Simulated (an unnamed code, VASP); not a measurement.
## One calculation of Se, two programs

File INCAR:

```
SYSTEM = Se
PREC = Accurate
ENCUT = 520
EDIFF = 1E-6
ISMEAR = 0
SIGMA = 0.03
LREAL = .False.
LASPH = .True.
NELM = 100
ALGO = Normal
ISIF = 2
LWAVE = .False.
LCHARG = .False.
GGA = PS
IVDW = 12
NBANDS = 16
```

The input KPOINTS:

```
regular mesh
0
Gamma
  12 12 8
  0 0 0
```

Contents of POSCAR:

```
Se
1.0
    3.8816618659      0.0000000000      0.0000000000
   -1.9408309330      3.3616177848      0.0000000000
    0.0000000000      0.0000000000      4.7379564736
Se
3
Direct
    0.2610773134      0.0000000000      0.3333333333
    0.0000000000      0.2610773134      0.6666666667
    0.7389226866      0.7389226866      0.0000000000
```

Input for the unnamed code:

```yaml
crystal:
  lattice:
    - [3.8816618659, 0.0, 0.0]
    - [-1.940830933, 3.3616177848, 0.0]
    - [0.0, 0.0, 4.7379564736]
  atoms:
    - { symbol: Se, position: [0.2610773134, 0.0, 0.3333333333] }
    - { symbol: Se, position: [0.0, 0.2610773134, 0.6666666667] }
    - { symbol: Se, position: [0.7389226866, 0.7389226866, 0.0] }
basis:
  ecutwfc: 420
kpoints:
  mp_grid: { grid: [12, 12, 8] }
hamiltonian:
  xc: pbesol
  dispersion: d3bj
scf:
  occupations: { method: gaussian, width: 0.03 }
output:
  forces: true
  stress: true
  eigenvalues: true
```

Alike in both runs: task single point; functional PBEsol; dispersion D3(BJ); k mesh 12 × 12 × 8; occupations gaussian, width 0.03 eV; no spin polarisation.

```csv
,VASP,unnamed code
version,VASP 6.6.1,unnamed code
potentials or method,"VASP PAW PBE potentials, release 64 (Se)","scalar-relativistic, plane waves, PAW"
plane-wave cutoff (eV),520,420
valence electrons in the cell,18,48
```

```csv
,VASP,unnamed code,unnamed code less VASP
gap on the k mesh at the Fermi level (eV),0.08,0.08,+0.003
least direct gap on the mesh (eV),0.88,0.89,+0.010
pressure (GPa),10.4,10.0,-0.35
"traceless stress, the component that is largest in VASP (GPa)",4.75,4.65,-0.101
rms of the force components (eV/Å),0.428,0.399,-0.0286
```

VASP's potentials were made for PBE, not for PBEsol. Atom by atom the forces differ by 0.029 eV/Å (rms over components). VASP's potentials hold 18 valence electrons a cell and the unnamed code's 48, so a difference there can come from the potentials and not from the codes.

Run times:

- unnamed code: 9 s of wall time on 1 thread of an Intel Xeon 6975P-C (Granite Rapids), started by `dft run input.yaml --threads 1 --pin off --max-ram 2048MiB --backend cpu --events-out ev --progress --plain --runs-dir out`.

Each run was timed once on a host shared with other jobs, which can slow it. A time includes anything else that the run computed. The unnamed code was a development build.
